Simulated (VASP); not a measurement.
# Ag in VASP: settings compared

Aim: see how the results for Ag move with the level of theory and the settings. Levels: RPBE, PBEsol, PBE+D4, r2SCAN. Tasks: single point.

Program: VASP 6.6.1. These are calculated values, not measurements. Logs are shortened: lines on timing, memory, paths and dates and some standing lists are left out, and cuts for length are marked.

## Step 1: The cell of the first run

The cell holds a molecule in a box, 1 atom: a = 10.500 Å, b = 11.000 Å, c = 11.500 Å, α = 90.00°, β = 90.00°, γ = 90.00°.

## Step 2: Single point, RPBE, collinear spin

Contents of INCAR:

```
SYSTEM = Ag
PREC = Accurate ; ENCUT = 400
EDIFF = 1E-6 ; ISMEAR = 0
SIGMA = 0.005 ; LREAL = .FALSE.
LASPH = .TRUE. ; NELM = 200
ALGO = Normal ; ISIF = 2
LWAVE = .FALSE. ; LCHARG = .FALSE.
ISPIN = 2 ; MAGMOM = 0.5
LORBIT = 11 ; LMAXMIX = 4
GGA = RP ; NBANDS = 16
GGA_COMPAT = .FALSE. ; NELMDL = -8
```

Contents of KPOINTS:

```
regular mesh
0
G
  1 1 1
  0 0 0
```

Contents of POSCAR:

```
Ag
1.0
   10.5000000000      0.0000000000      0.0000000000
    0.0000000000     11.0000000000      0.0000000000
    0.0000000000      0.0000000000     11.5000000000
Ag
1
Direct
    0.5000000000      0.5045454500      0.5000000000
```

Potentials or basis: VASP PAW PBE potentials, release 64 (Ag).

Launch:

```sh
$ cat potpaw_PBE.64/Ag/POTCAR > POTCAR
$ mpirun -np 1 vasp_gam > vasp.out
```

OUTCAR:

```text
SYSTEM = Ag
   PREC = Accurate
   ENCUT = 400
   EDIFF = 1E-6
   ISMEAR = 0
   LREAL = .FALSE.
   LASPH = .TRUE.
   NELM = 200
   ISIF = 2
   ISPIN = 2
   LORBIT = 11
   GGA = RP
   NELMDL = -8

 ion  position               nearest neighbor table
   1  0.500  0.505  0.500-

  LATTYP: Found a simple orthorhombic cell.
 ALAT       =    10.5000000000
 B/A-ratio  =     1.0476190476
 C/A-ratio  =     1.0952380952

  Lattice vectors:

 A1 = (  10.5000000000,   0.0000000000,   0.0000000000)
 A2 = (   0.0000000000,  11.0000000000,   0.0000000000)
 A3 = (   0.0000000000,   0.0000000000,  11.5000000000)

Analysis of symmetry for initial positions (statically):
=====================================================================
 Subroutine PRICEL returns:
 Original cell was already a primitive cell.

 Routine SETGRP: Setting up the symmetry group for a
 simple orthorhombic supercell.

 Subroutine GETGRP returns: Found  8 space group operations
 (whereof  4 operations were pure point group operations)
 out of a pool of  8 trial point group operations.

The static configuration has the point symmetry C_2v.
 The point group associated with its full space group is D_2h.

Analysis of symmetry for dynamics (positions and initial velocities):
=====================================================================
 Subroutine PRICEL returns:
 Original cell was already a primitive cell.

 Routine SETGRP: Setting up the symmetry group for a
 simple orthorhombic supercell.

 Subroutine GETGRP returns: Found  8 space group operations
 (whereof  4 operations were pure point group operations)
 out of a pool of  8 trial point group operations.

The dynamic configuration has the point symmetry C_2v.
 The point group associated with its full space group is D_2h.

Analysis of structural, dynamic, and magnetic symmetry:
=====================================================================
 Subroutine PRICEL returns:
 Original cell was already a primitive cell.

 Routine SETGRP: Setting up the symmetry group for a
 simple orthorhombic supercell.

 Subroutine GETGRP returns: Found  8 space group operations
 (whereof  4 operations were pure point group operations)
 out of a pool of  8 trial point group operations.

The overall configuration has the point symmetry C_2v.
 The point group associated with its full space group is D_2h.

 Subroutine INISYM returns: Found  8 space group operations
 (whereof  4 operations are pure point group operations),
 and found     1 'primitive' translations

----------------------------------------------------------------------------------------

                                     Primitive cell

  volume of cell :    1328.2500

  direct lattice vectors                    reciprocal lattice vectors
    10.500000000  0.000000000  0.000000000     0.095238095  0.000000000  0.000000000
     0.000000000 11.000000000  0.000000000     0.000000000  0.090909091  0.000000000
     0.000000000  0.000000000 11.500000000     0.000000000  0.000000000  0.086956522

  length of vectors
    10.500000000 11.000000000 11.500000000     0.095238095  0.090909091  0.086956522

  position of ions in fractional coordinates (direct lattice)
     0.500000000  0.504545450  0.500000000

  ion indices of the primitive-cell ions
   primitive index   ion index
                 1           1

----------------------------------------------------------------------------------------

 KPOINTS: regular mesh

Automatic generation of k-mesh.
 Grid dimensions read from file:
 generate k-points for:    1    1    1

 Generating k-lattice:

  Cartesian coordinates                     Fractional coordinates (reciprocal lattice)
     0.095238095  0.000000000  0.000000000     1.000000000  0.000000000  0.000000000
     0.000000000  0.090909091  0.000000000     0.000000000  1.000000000  0.000000000
     0.000000000  0.000000000  0.086956522     0.000000000  0.000000000  1.000000000

  Length of vectors
     0.095238095  0.090909091  0.086956522

  Shift w.r.t. Gamma in fractional coordinates (k-lattice)
     0.000000000  0.000000000  0.000000000

 Subroutine IBZKPT returns following result:
 ===========================================

 Found      1 irreducible k-points:

 Following reciprocal coordinates:
            Coordinates               Weight
  0.000000  0.000000  0.000000      1.000000
   k-points           NKPTS =      1   k-points in BZ     NKDIM =      1   number of bands    NBANDS=     16
   number of dos      NEDOS =    301   number of ions     NIONS =      1
   total plane-waves  NPLWV = 403200
   dimension x,y,z NGX =    70 NGY =   72 NGZ =   80
   dimension x,y,z NGXF=   140 NGYF=  144 NGZF=  160
   ions per type =               1
   NGX,Y,Z   is equivalent  to a cutoff of  11.08, 10.88, 11.56 a.u.
   NGXF,Y,Z  is equivalent  to a cutoff of  22.17, 21.76, 23.13 a.u.
 SYSTEM =  Ag
   PREC   = accura    normal or accurate (medium, high low for compatibility)
   ISTART =      0    job   : 0-new  1-cont  2-samecut
   ICHARG =      2    charge: 1-file 2-atom 10-const
   ISPIN  =      2    spin polarized calculation?
   LNONCOLLINEAR =      F non collinear calculations
   LSORBIT =      F    spin-orbit coupling
   LASPH  =      T    aspherical Exc in radial PAW
   ENCUT  =  400.0 eV  29.40 Ry    5.42 a.u.  17.12 17.94 18.75*2*pi/ulx,y,z
   NELM   =    200;   NELMIN=  2; NELMDL= -8     # of ELM steps
   EDIFF  = 0.1E-05   stopping-criterion for ELM
   LREAL  =      F    real-space projection
   EDIFFG = 0.1E-04   stopping-criterion for IOM
   NSW    =      0    number of steps for IOM
   IBRION =     -1    ionic relax: 0-MD 1-quasi-New 2-CG
   NFREE  =      0    steps in history (QN), initial steepest desc. (CG)
   ISIF   =      2    stress and relaxation
   ISYM   =      2    0-nonsym 1-usesym 2-fastsym
   POTIM  = 0.5000    time-step for ionic-motion
   TEBEG  =    0.0;   TEEND  =   0.0 temperature during run
   PSTRESS=    0.0 pullay stress
   NELECT =      11.0000    total number of electrons
   NUPDOWN=      -1.0000    fix difference up-down
   EMIN   =  10.00;   EMAX   =-10.00  energy-range for DOS
   EFERMI =   0.00;   METHOD = LEGACY
   ISMEAR =     0;   SIGMA  =   0.01  broadening in eV -4-tet -1-fermi 0-gaus
   EFERMI_NEDOS =   21; number of points for ismear=-14 and -15
   IALGO  =     38    algorithm
   IMIX   =      4    mixing-type and parameters
     AMIX     =   0.40;   BMIX     =  1.00
     AMIX_MAG =   1.60;   BMIX_MAG =  1.00
  volume/ion in A,a.u.               =    1328.25      8963.47
  Fermi-wavevector in a.u.,A,eV,Ry     =   0.331217  0.625909  1.492622  0.109705
  Thomas-Fermi vector in A             =   1.227185
   LORBIT       =     11    0 simple, 1 ext, 2 COOP (PROOUT), +10 PAW based schemes
   GGA     = RP    functional components
   LHFCALC =     F    Hartree Fock is set to
   AEXX    =    0.0000 exact exchange contribution
   IVDW    =     0    specifies the selected vdW correction
   LEPSILON=     F    determine dielectric tensor
   LRPA    =     F    only Hartree local field effects (RPA)
 spin polarized calculation
 Gauss-broadening in eV      SIGMA  =   0.01
  energy-cutoff  :      400.00
  volume of cell :     1328.25
 maximum number of plane-waves:     12033
 NGX is ok and might be reduce to    70

 number of electron      10.9999998 magnetization       0.9999977

 Free energy of the ion-electron system (eV)
  ---------------------------------------------------
  ext. energy  EPLUGINS =         0.00000000
  ---------------------------------------------------
  free energy    TOTEN  =        -0.19235443 eV

  energy without entropy =       -0.19235443  energy(sigma->0) =       -0.19235443

 E-fermi :  -4.4293     XC(G=0):  -0.7133

 val. band max:       -4.4648904864   @ k =   0.0000   0.0000   0.0000
 cond. band min:      -3.7350418448   @ k =   0.0000   0.0000   0.0000
 fundamental gap:      0.7298486416
 Fermi energy:        -4.4292576395

 spin component 1

 k-point     1 :       0.0000    0.0000    0.0000
  band No.  band energies     occupation
      1      -7.2707      1.00000
      2      -7.2707      1.00000
      3      -7.2707      1.00000
      4      -7.2707      1.00000
      5      -7.2707      1.00000
      6      -4.4649      1.00000
[... 8 lines left out ...]
     15       1.3617      0.00000
     16       1.4227      0.00000
 Fermi energy:        -4.4292576395

 spin component 2

 k-point     1 :       0.0000    0.0000    0.0000
  band No.  band energies     occupation
      1      -7.0613      1.00000
      2      -7.0613      1.00000
      3      -7.0613      1.00000
      4      -7.0613      1.00000
      5      -7.0612      1.00000
      6      -3.7350      0.00000
[... 8 lines left out ...]
     15       1.7216      0.00000
     16       1.7809      0.00000

------------------------ aborting loop because EDIFF is reached ----------------------------------------

  FORCE on cell =-STRESS in cart. coord.  units (eV):
  Direction    XX          YY          ZZ          XY          YZ          ZX
  --------------------------------------------------------------------------------------
  -------------------------------------------------------------------------------------
  Total       -0.0710844     -0.0670972     -0.0640442      0.0000000      0.0000000      0.0000000
  in kB       -0.0857443     -0.0809348     -0.0772522      0.0000000      0.0000000      0.0000000
  external PRESSURE =      -0.0813104 kB  Pullay stress =       0.0000000 kB

 VOLUME and BASIS-vectors are now :
 -----------------------------------------------------------------------------
  energy-cutoff  :      400.00
  volume of cell :     1328.25
      direct lattice vectors                 reciprocal lattice vectors
    10.500000000  0.000000000  0.000000000     0.095238095  0.000000000  0.000000000
     0.000000000 11.000000000  0.000000000     0.000000000  0.090909091  0.000000000
     0.000000000  0.000000000 11.500000000     0.000000000  0.000000000  0.086956522

 POSITION                                       TOTAL-FORCE (eV/Angst)
 -----------------------------------------------------------------------------------
      5.25000      5.55000      5.75000         0.000000     -0.000000      0.000000
 -----------------------------------------------------------------------------------
    total drift:                                0.000000      0.000026     -0.000001

  FREE ENERGIE OF THE ION-ELECTRON SYSTEM (eV)
  ---------------------------------------------------
  free  energy   TOTEN  =        -0.1923544263 eV

  energy  without entropy=       -0.1923544263  energy(sigma->0) =       -0.19235443

 total charge

# of ion       s       p       d       tot
------------------------------------------
    1        0.368   0.000   9.342   9.710

 magnetization (x)

# of ion       s       p       d       tot
------------------------------------------
    1        0.368  -0.000  -0.022   0.346
```

Wall time 3.2 min (1 thread of Intel Xeon (Emerald Rapids), shared host); peak memory 1 GiB.

What came out:

```yaml
Free_energy: -0.1924 eV
Gap_between_the_frontier_levels: 0.73 eV
Net_moment: 1.00 μB per cell
Site_moments: Ag +0.35 μB
Valence_electrons_inside_the_program's_atomic_spheres: Ag 9.71
```

Caveat: the PAW data sets were made with another functional, which shifts forces and pressure a little.

## Step 3: Single point, PBEsol, collinear spin

Contents of INCAR:

```
SYSTEM = Ag
PREC     = Accurate       ! precision mode
ENCUT    = 400            ! plane-wave cutoff, eV
EDIFF    = 1E-6           ! SCF threshold, eV
ISMEAR   = 0              ! smearing method
SIGMA    = 0.005          ! smearing width, eV
LREAL    = .FALSE.        ! projectors in reciprocal space
LASPH    = .TRUE.         ! aspherical terms in the spheres
NELM     = 200            ! most SCF steps
ALGO     = Normal         ! electronic algorithm
ISIF     = 2              ! what is computed and relaxed
LWAVE    = .FALSE.        ! write WAVECAR
LCHARG   = .FALSE.        ! write CHGCAR
ISPIN    = 2              ! spin polarisation
MAGMOM   = 0.5            ! initial moments
LORBIT   = 11             ! projections on sites
LMAXMIX  = 4              ! l up to which the mixer works
GGA      = PS             ! functional
NBANDS   = 16             ! bands
GGA_COMPAT= .FALSE.      
NELMDL   = -8
```

KPOINTS is that of step 2.

POSCAR is that of step 2.

Potentials or basis: VASP PAW PBE potentials, release 64 (Ag).

Launch:

```sh
$ cat potpaw_PBE.64/Ag/POTCAR > POTCAR
$ mpirun -np 1 vasp_gam > vasp.out
```

OUTCAR:

```text
SYSTEM = Ag
   PREC = Accurate
   ENCUT = 400
   EDIFF = 1E-6
   ISMEAR = 0
   LREAL = .FALSE.
   LASPH = .TRUE.
   NELM = 200
   ISIF = 2
   ISPIN = 2
   LORBIT = 11
   GGA = PS
   NELMDL = -8

 ion  position               nearest neighbor table
   1  0.500  0.505  0.500-

  LATTYP: Found a simple orthorhombic cell.
 ALAT       =    10.5000000000
 B/A-ratio  =     1.0476190476
 C/A-ratio  =     1.0952380952

  Lattice vectors:

[... 224 lines left out ...]
  --------------------------------------------------------------------------------------
  -------------------------------------------------------------------------------------
  Total       -0.0597986     -0.0568267     -0.0544462      0.0000000      0.0000000      0.0000000
  in kB       -0.0721310     -0.0685462     -0.0656747      0.0000000      0.0000000      0.0000000
  external PRESSURE =      -0.0687840 kB  Pullay stress =       0.0000000 kB

 VOLUME and BASIS-vectors are now :
 -----------------------------------------------------------------------------
  energy-cutoff  :      400.00
  volume of cell :     1328.25
      direct lattice vectors                 reciprocal lattice vectors
    10.500000000  0.000000000  0.000000000     0.095238095  0.000000000  0.000000000
     0.000000000 11.000000000  0.000000000     0.000000000  0.090909091  0.000000000
     0.000000000  0.000000000 11.500000000     0.000000000  0.000000000  0.086956522

 POSITION                                       TOTAL-FORCE (eV/Angst)
 -----------------------------------------------------------------------------------
      5.25000      5.55000      5.75000         0.000000     -0.000000      0.000000
 -----------------------------------------------------------------------------------
    total drift:                                0.000000      0.000027     -0.000001

  FREE ENERGIE OF THE ION-ELECTRON SYSTEM (eV)
  ---------------------------------------------------
  free  energy   TOTEN  =        -0.2318392061 eV

  energy  without entropy=       -0.2318392061  energy(sigma->0) =       -0.23183921

 total charge

# of ion       s       p       d       tot
------------------------------------------
    1        0.368   0.000   9.342   9.711

 magnetization (x)

# of ion       s       p       d       tot
------------------------------------------
    1        0.368  -0.000  -0.029   0.339
```

Wall time 2.6 min (1 thread of Intel Xeon (Emerald Rapids), shared host); peak memory 1 GiB.

What came out:

```
Free energy                                           : -0.2318 eV
Gap between the frontier levels                       : 0.87 eV
Net moment                                            : 1.00 μB per cell
Site moments                                          : Ag +0.34 μB
Valence electrons inside the program's atomic spheres : Ag 9.71
```

Levels at points of the mesh, in eV from the valence-band top:
Spin up:
| k point | band 3 | band 4 | band 5 | band 6 | band 7 | band 8 | band 9 | band 10 |
| --- | --- | --- | --- | --- | --- | --- | --- | --- |
| (0.00, 0.00, 0.00) | -2.72 | -2.72 | -2.72 | 0.00 | 3.88 | 3.90 | 3.92 | 4.46 |
Spin down:
```
           k point  band 3  band 4  band 5  band 6  band 7  band 8
(0.00, 0.00, 0.00)   -2.51   -2.51   -2.51    0.87    4.65    4.67
```

Caveat: the PAW data sets were made with another functional, which shifts forces and pressure a little.

[end of part 1 of 2]
